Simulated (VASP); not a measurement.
# Si3B (Pm-3n) in VASP: a series of runs, part 2 of 2

VASP 6.6.1.

### 4 Single point, PBE

This run uses another cell than the first one, of 12.61 Å³/atom.

File INCAR:

```
SYSTEM = Si3B
PREC = Accurate ; ENCUT = 500
EDIFF = 1E-6 ; ISMEAR = 0
SIGMA = 0.1 ; LREAL = .False.
LASPH = .True. ; NELM = 120
ALGO = Normal ; ISIF = 2
LWAVE = .False. ; LCHARG = .False.
GGA = PE ; NBANDS = 25
GGA_COMPAT = .False.
```

File KPOINTS:

```
regular mesh
0
Gamma
  4 4 4
  0 0 0
```

File POSCAR:

```
Si3B
1.0
    4.6548429008      0.0000000000      0.0000000000
    0.0000000000      4.6548429008      0.0000000000
    0.0000000000      0.0000000000      4.6548429008
Si B
6 2
Direct
    0.2500000000      0.0000000000      0.5000000000
    0.5000000000      0.7500000000      0.0000000000
    0.7500000000      0.0000000000      0.5000000000
    0.5000000000      0.2500000000      0.0000000000
    0.0000000000      0.5000000000      0.7500000000
    0.0000000000      0.5000000000      0.2500000000
    0.0000000000      0.0000000000      0.0000000000
    0.5000000000      0.5000000000      0.5000000000
```

Potentials or basis: VASP PAW PBE potentials, release 64 (Si, B).

Command:

```
cat potpaw_PBE.64/Si/POTCAR potpaw_PBE.64/B/POTCAR > POTCAR
mpirun -np 1 vasp_std > vasp.out
```

OUTCAR:

```text
SYSTEM = Si3B
   PREC = Accurate
   ENCUT = 500
   EDIFF = 1E-6
   ISMEAR = 0
   LREAL = .False.
   LASPH = .True.
   NELM = 120
   ISIF = 2
   GGA = PE

 ion  position               nearest neighbor table
   1  0.250  0.000  0.500-   3 2.33   3 2.33   8 2.60   7 2.60   8 2.60   7 2.60   4 2.85   2 2.85
                             4 2.85   5 2.85   5 2.85   6 2.85   6 2.85   2 2.85
   2  0.500  0.750  0.000-   4 2.33   4 2.33   8 2.60   8 2.60   7 2.60   7 2.60   1 2.85   1 2.85
                             3 2.85   5 2.85   6 2.85   5 2.85   6 2.85   3 2.85
   3  0.750  0.000  0.500-   1 2.33   1 2.33   8 2.60   7 2.60   8 2.60   7 2.60   4 2.85   2 2.85
[... 488 lines left out ...]
  Total        0.0313681      0.0313681      0.0313681     -0.0000000      0.0000000     -0.0000000
  in kB        0.4982924      0.4982924      0.4982924     -0.0000000      0.0000000     -0.0000000
  external PRESSURE =       0.4982924 kB  Pullay stress =       0.0000000 kB

 VOLUME and BASIS-vectors are now :
 -----------------------------------------------------------------------------
  energy-cutoff  :      500.00
  volume of cell :      100.86
      direct lattice vectors                 reciprocal lattice vectors
     4.654842901  0.000000000  0.000000000     0.214830021  0.000000000  0.000000000
     0.000000000  4.654842901  0.000000000     0.000000000  0.214830021  0.000000000
     0.000000000  0.000000000  4.654842901     0.000000000  0.000000000  0.214830021

 POSITION                                       TOTAL-FORCE (eV/Angst)
 -----------------------------------------------------------------------------------
      1.16371      0.00000      2.32742        -0.000000      0.000000      0.000000
      2.32742      3.49113      0.00000         0.000000     -0.000000      0.000000
      3.49113      0.00000      2.32742         0.000000      0.000000     -0.000000
      2.32742      1.16371      0.00000         0.000000     -0.000000      0.000000
      0.00000      2.32742      3.49113         0.000000     -0.000000     -0.000000
      0.00000      2.32742      1.16371        -0.000000     -0.000000      0.000000
      0.00000      0.00000      0.00000        -0.000000     -0.000000     -0.000000
      2.32742      2.32742      2.32742        -0.000000     -0.000000     -0.000000
 -----------------------------------------------------------------------------------
    total drift:                               -0.000000     -0.000000     -0.000000

  FREE ENERGIE OF THE ION-ELECTRON SYSTEM (eV)
  ---------------------------------------------------
  free  energy   TOTEN  =       -37.2884500458 eV

  energy  without entropy=      -37.2589243949  energy(sigma->0) =      -37.27368722
```

OSZICAR:

```text
N       E                     dE             d eps       ncg     rms          rms(c)
DAV:   1     0.506208692894E+02    0.50621E+02   -0.12183E+04   500   0.102E+03
DAV:   2    -0.336498494799E+02   -0.84271E+02   -0.76899E+02   617   0.149E+02
DAV:   3    -0.375795853161E+02   -0.39297E+01   -0.36900E+01   692   0.272E+01
DAV:   4    -0.376178214307E+02   -0.38236E-01   -0.38122E-01   584   0.316E+00
DAV:   5    -0.376182633694E+02   -0.44194E-03   -0.44159E-03   659   0.293E-01    0.791E+00
DAV:   6    -0.373772954995E+02    0.24097E+00   -0.19200E-01   605   0.179E+00    0.441E+00
DAV:   7    -0.372918989505E+02    0.85397E-01   -0.93300E-02   618   0.137E+00    0.576E-01
DAV:   8    -0.372888029640E+02    0.30960E-02   -0.58534E-03   646   0.403E-01    0.186E-01
DAV:   9    -0.372884515370E+02    0.35143E-03   -0.46656E-04   612   0.119E-01    0.411E-02
DAV:  10    -0.372884494205E+02    0.21166E-05   -0.16971E-05   653   0.195E-02    0.194E-02
DAV:  11    -0.372884507190E+02   -0.12985E-05   -0.17483E-06   443   0.684E-03    0.896E-03
DAV:  12    -0.372884500458E+02    0.67317E-06   -0.25081E-07   418   0.238E-03
   1 F= -.37288450E+02 E0= -.37273687E+02  d E =-.295257E-01
```

stdout:

```text
POSCAR found type information on POSCAR SiB
 POSCAR found :  2 types and       8 ions
 scaLAPACK will be used
 LDA part: xc-table for (Slater+PW92), standard interpolation
 POSCAR, INCAR and KPOINTS ok, starting setup
 FFT: planning ... GRIDC
 FFT: planning ... GRID_SOFT
 FFT: planning ... GRID
 WAVECAR not read
 entering main loop
```

Run time: 20 s. Hardware: 1 thread of Intel Xeon 8481C, shared host; peak memory 0.2 GiB.

What came out:

```yaml
Free_energy: -37.2885 eV
Pressure: 0.0 GPa
Band_gap_on_the_k_mesh: zero (bands 15 and 16 overlap by 3.69 eV)
```

Levels at points of the mesh, in eV from the Fermi level:
```tsv
k point	band 11	band 12	band 13	band 14	band 15	band 16	band 17	band 18	band 19	band 20
(0.00, 0.00, 0.00)	-2.51	-2.51	-2.05	-1.51	-1.51	-1.51	-0.77	-0.77	-0.77	1.50
(0.50, 0.00, 0.00)	-1.75	-1.75	-0.59	-0.59	-0.38	-0.38	-0.30	-0.30	0.79	0.79
(0.50, 0.50, 0.00)	-4.50	-4.20	0.52	0.59	0.73	0.86	1.19	1.19	1.49	1.49
(0.50, 0.50, 0.50)	1.67	1.67	1.67	1.67	2.18	2.18	2.18	2.18	2.18	2.18
```

### 5 Relaxation of cell and atoms, PBE

This run uses another cell than the first one, of 12.61 Å³/atom.

File INCAR:

```
SYSTEM = Si3B
ALGO     = Normal         ! electronic algorithm
EDIFF    = 1E-7           ! SCF threshold, eV
EDIFFG   = -0.01          ! ionic threshold
ENCUT    = 500            ! plane-wave cutoff, eV
GGA      = PE             ! functional
GGA_COMPAT= .False.      
IBRION   = 2              ! ionic algorithm
ISIF     = 3              ! what is computed and relaxed
ISMEAR   = 0              ! smearing method
LASPH    = .True.         ! aspherical terms in the spheres
LCHARG   = .False.        ! write CHGCAR
LREAL    = .False.        ! projectors in reciprocal space
LWAVE    = .False.        ! write WAVECAR
NELM     = 120            ! most SCF steps
NELMIN   = 4            
NSW      = 100            ! ionic steps
PREC     = Accurate       ! precision mode
SIGMA    = 0.1            ! smearing width, eV
```

File KPOINTS:

```
k-points
0
Gamma
  8 8 8
  0 0 0
```

POSCAR is that of step 4.

Potentials or basis: VASP PAW PBE potentials, release 64 (Si, B).

Command:

```
cat potpaw_PBE.64/Si/POTCAR potpaw_PBE.64/B/POTCAR > POTCAR
mpirun -np 1 vasp_std > vasp.out
```

OUTCAR:

```text
SYSTEM = Si3B
   EDIFF = 1E-7
   EDIFFG = -0.01
   ENCUT = 500
   GGA = PE
   IBRION = 2
   ISIF = 3
   ISMEAR = 0
   LASPH = .True.
   LREAL = .False.
   NELM = 120
   NELMIN = 4
   NSW = 100
   PREC = Accurate

 ion  position               nearest neighbor table
   1  0.250  0.000  0.500-   3 2.33   3 2.33   8 2.60   7 2.60   8 2.60   7 2.60   4 2.85   2 2.85
                             4 2.85   5 2.85   5 2.85   6 2.85   6 2.85   2 2.85
   2  0.500  0.750  0.000-   4 2.33   4 2.33   8 2.60   8 2.60   7 2.60   7 2.60   1 2.85   1 2.85
                             3 2.85   5 2.85   6 2.85   5 2.85   6 2.85   3 2.85
   3  0.750  0.000  0.500-   1 2.33   1 2.33   8 2.60   7 2.60   8 2.60   7 2.60   4 2.85   2 2.85
                             4 2.85   5 2.85   5 2.85   6 2.85   6 2.85   2 2.85
   4  0.500  0.250  0.000-   2 2.33   2 2.33   8 2.60   8 2.60   7 2.60   7 2.60   3 2.85   1 2.85
                             3 2.85   5 2.85   6 2.85   5 2.85   6 2.85   1 2.85
   5  0.000  0.500  0.750-   6 2.33   6 2.33   8 2.60   7 2.60   7 2.60   8 2.60   3 2.85   4 2.85
                             1 2.85   3 2.85   1 2.85   2 2.85   4 2.85   2 2.85
   6  0.000  0.500  0.250-   5 2.33   5 2.33   8 2.60   7 2.60   7 2.60   8 2.60   3 2.85   4 2.85
                             1 2.85   3 2.85   1 2.85   2 2.85   4 2.85   2 2.85
   7  0.000  0.000  0.000-   1 2.60   2 2.60   3 2.60   4 2.60   5 2.60   6 2.60   1 2.60   3 2.60
                             5 2.60   6 2.60   2 2.60   4 2.60
   8  0.500  0.500  0.500-   1 2.60   2 2.60   3 2.60   4 2.60   5 2.60   6 2.60   2 2.60   4 2.60
                             1 2.60   3 2.60   5 2.60   6 2.60

  LATTYP: Found a simple cubic cell.
 ALAT       =     4.6548429008

  Lattice vectors:

 A1 = (   4.6548429008,   0.0000000000,   0.0000000000)
 A2 = (   0.0000000000,   4.6548429008,   0.0000000000)
 A3 = (   0.0000000000,   0.0000000000,   4.6548429008)

Analysis of symmetry for initial positions (statically):
=====================================================================
 Subroutine PRICEL returns:
 Original cell was already a primitive cell.

 Routine SETGRP: Setting up the symmetry group for a
 simple cubic supercell.

 Subroutine GETGRP returns: Found 48 space group operations
 (whereof 24 operations were pure point group operations)
 out of a pool of 48 trial point group operations.

The static configuration has the point symmetry T_h .
 The point group associated with its full space group is O_h .

Analysis of symmetry for dynamics (positions and initial velocities):
=====================================================================
 Subroutine PRICEL returns:
 Original cell was already a primitive cell.

 Routine SETGRP: Setting up the symmetry group for a
 simple cubic supercell.

 Subroutine GETGRP returns: Found 48 space group operations
 (whereof 24 operations were pure point group operations)
 out of a pool of 48 trial point group operations.

The dynamic configuration has the point symmetry T_h .
[... 157 lines left out ...]
  ---------------------------------------------------
  ext. energy  EPLUGINS =         0.00000000
  ---------------------------------------------------
  free energy    TOTEN  =       -37.46911642 eV

  energy without entropy =      -37.45238527  energy(sigma->0) =      -37.46075084

------------------------ aborting loop because EDIFF is reached ----------------------------------------

  FORCE on cell =-STRESS in cart. coord.  units (eV):
  Direction    XX          YY          ZZ          XY          YZ          ZX
  --------------------------------------------------------------------------------------
  -------------------------------------------------------------------------------------
  Total        0.2263202      0.2263202      0.2263202      0.0000000      0.0000000      0.0000000
  in kB        3.5951641      3.5951641      3.5951641      0.0000000      0.0000000      0.0000000
  external PRESSURE =       3.5951641 kB  Pullay stress =       0.0000000 kB

 VOLUME and BASIS-vectors are now :
 -----------------------------------------------------------------------------
  energy-cutoff  :      500.00
  volume of cell :      100.86
      direct lattice vectors                 reciprocal lattice vectors
     4.654842901  0.000000000  0.000000000     0.214830021  0.000000000  0.000000000
     0.000000000  4.654842901  0.000000000     0.000000000  0.214830021  0.000000000
     0.000000000  0.000000000  4.654842901     0.000000000  0.000000000  0.214830021

 POSITION                                       TOTAL-FORCE (eV/Angst)
 -----------------------------------------------------------------------------------
      1.16371      0.00000      2.32742         0.000000      0.000000      0.000000
      2.32742      3.49113      0.00000         0.000000      0.000000     -0.000000
      3.49113      0.00000      2.32742        -0.000000     -0.000000     -0.000000
      2.32742      1.16371      0.00000         0.000000     -0.000000      0.000000
      0.00000      2.32742      3.49113         0.000000     -0.000000     -0.000000
      0.00000      2.32742      1.16371        -0.000000      0.000000      0.000000
      0.00000      0.00000      0.00000        -0.000000     -0.000000      0.000000
      2.32742      2.32742      2.32742        -0.000000     -0.000000      0.000000
 -----------------------------------------------------------------------------------
    total drift:                               -0.000000     -0.000000     -0.000000

  FREE ENERGIE OF THE ION-ELECTRON SYSTEM (eV)
  ---------------------------------------------------
  free  energy   TOTEN  =       -37.4691164151 eV

  energy  without entropy=      -37.4523852722  energy(sigma->0) =      -37.46075084

--------------------------------------- Ionic step        2  -------------------------------------------

 number of electron      29.9999998 magnetization

 Free energy of the ion-electron system (eV)
  ---------------------------------------------------
  ext. energy  EPLUGINS =         0.00000000
  ---------------------------------------------------
  free energy    TOTEN  =       -37.46955466 eV

  energy without entropy =      -37.45264864  energy(sigma->0) =      -37.46110165

 E-fermi :   9.7888     XC(G=0): -11.3418

 val. band max:        9.7835528885   @ k =   0.2500   0.1250   0.0000
 cond. band min:       9.8526719811   @ k =   0.3750   0.0000   0.0000
 fundamental gap:      0.0691190926
 Fermi energy:         9.7887852738

 k-point     1 :       0.0000    0.0000    0.0000
  band No.  band energies     occupation
      1      -4.9772      2.00000
      2       0.7394      2.00000
      3       0.7394      2.00000
      4       1.7014      2.00000
      5       1.9233      2.00000
      6       1.9233      2.00000
[... 541 lines left out ...]
     19      12.6689      0.00000
     20      12.7787      0.00000

 [... further k-points ...]
[... 5 lines left out ...]
  --------------------------------------------------------------------------------------
  -------------------------------------------------------------------------------------
  Total       -0.0094909     -0.0094909     -0.0094909      0.0000000     -0.0000000     -0.0000000
  in kB       -0.1501496     -0.1501496     -0.1501496      0.0000000     -0.0000000     -0.0000000
  external PRESSURE =      -0.1501496 kB  Pullay stress =       0.0000000 kB

 VOLUME and BASIS-vectors are now :
 -----------------------------------------------------------------------------
  energy-cutoff  :      500.00
  volume of cell :      101.27
      direct lattice vectors                 reciprocal lattice vectors
     4.661195763 -0.000000000  0.000000000     0.214537224 -0.000000000 -0.000000000
     0.000000000  4.661195763  0.000000000     0.000000000  0.214537224 -0.000000000
     0.000000000  0.000000000  4.661195763    -0.000000000 -0.000000000  0.214537224

 POSITION                                       TOTAL-FORCE (eV/Angst)
 -----------------------------------------------------------------------------------
      1.16530      0.00000      2.33060         0.000000     -0.000000     -0.000000
      2.33060      3.49590      4.66120         0.000000      0.000000      0.000000
      3.49590      4.66120      2.33060        -0.000000      0.000000     -0.000000
      2.33060      1.16530      0.00000        -0.000000     -0.000000      0.000000
      0.00000      2.33060      3.49590        -0.000000     -0.000000      0.000000
      4.66120      2.33060      1.16530        -0.000000      0.000000     -0.000000
      4.66120      4.66120      0.00000         0.000000      0.000000      0.000000
      2.33060      2.33060      2.33060         0.000000      0.000000      0.000000
 -----------------------------------------------------------------------------------
    total drift:                               -0.000000      0.000000     -0.000000

  FREE ENERGIE OF THE ION-ELECTRON SYSTEM (eV)
  ---------------------------------------------------
  free  energy   TOTEN  =       -37.4695546572 eV

  energy  without entropy=      -37.4526486391  energy(sigma->0) =      -37.46110165

 reached required accuracy - stopping structural energy minimisation
```

Wall time 76 s (1 thread of Intel Xeon 8481C, shared host); peak memory 0.23 GiB.

What came out:

```
Free energy                           : -37.4696 eV
Relaxed volume                        : 12.66 Å³/atom
Relaxed cell                          : a = 4.661 Å, b = 4.661 Å, c = 4.661 Å, α = 90.00°, β = 90.00°, γ = 90.00°
Space group after relaxing (to 0.1 Å) : Pm-3n (No. 223)
Energy gained by relaxing             : 0.1 meV/atom
Ionic steps                           : 2
Pressure after relaxing               : 0.0 GPa
Band gap on the k mesh                : zero (bands 15 and 16 overlap by 3.71 eV)
```

Step by step:
| step | energy change (eV) | largest force (eV/Å) | pressure (GPa) | volume (Å³) |
| --- | --- | --- | --- | --- |
| 1 | 0.0000 | 0.0000 | 0.36 | 100.86 |
| 2 | -0.0004 | 0.0000 | -0.02 | 101.27 |

Final structure:
```xyz
8
Lattice="4.6612 0.0000 0.0000 0.0000 4.6612 0.0000 0.0000 0.0000 4.6612" Properties=species:S:1:pos:R:3 pbc="T T T"
Si    1.1653    0.0000    2.3306
Si    2.3306    3.4959    4.6612
Si    3.4959    4.6612    2.3306
Si    2.3306    1.1653    0.0000
Si    0.0000    2.3306    3.4959
Si    4.6612    2.3306    1.1653
B     4.6612    4.6612    0.0000
B     2.3306    2.3306    2.3306
```

Levels at points of the mesh, in eV from the Fermi level:
```
           k point  band 13  band 14  band 15  band 16  band 17  band 18
(0.00, 0.00, 0.00)    -2.06    -1.56    -1.56    -1.56    -0.82    -0.82
(0.50, 0.00, 0.00)    -0.62    -0.62    -0.42    -0.42    -0.34    -0.34
(0.50, 0.50, 0.00)     0.50     0.58     0.69     0.83     1.15     1.15
(0.50, 0.50, 0.50)     1.66     1.66     2.15     2.15     2.15     2.15
```

### 6 The runs side by side

```csv
task,cell,k mesh,gap on the mesh (eV),pressure (GPa),relaxed volume (Å³/atom)
relaxation of cell and atoms,"relaxed from a = 4.494 Å, 8 atoms",4 × 4 × 4,none,0.0,12.62
single point,"a = 4.494 Å, 8 atoms",4 × 4 × 4,none,12.4,-
single point,"a = 4.655 Å, 8 atoms",4 × 4 × 4,none,0.0,-
relaxation of cell and atoms,"relaxed from a = 4.655 Å, 8 atoms",8 × 8 × 8,none,0.0,12.66
```

Alike in all rows: level PBE; potentials or basis VASP PAW PBE potentials, release 64 (Si, B); no spin polarisation; cutoff (eV) 500; smearing gaussian 0.1 eV.

Caveats: the cell stands under pressure (at least some runs).

Absolute energies hang on the potentials; compare differences alone.

The gap in the log of VASP goes by the Fermi energy; the results here count the filled bands.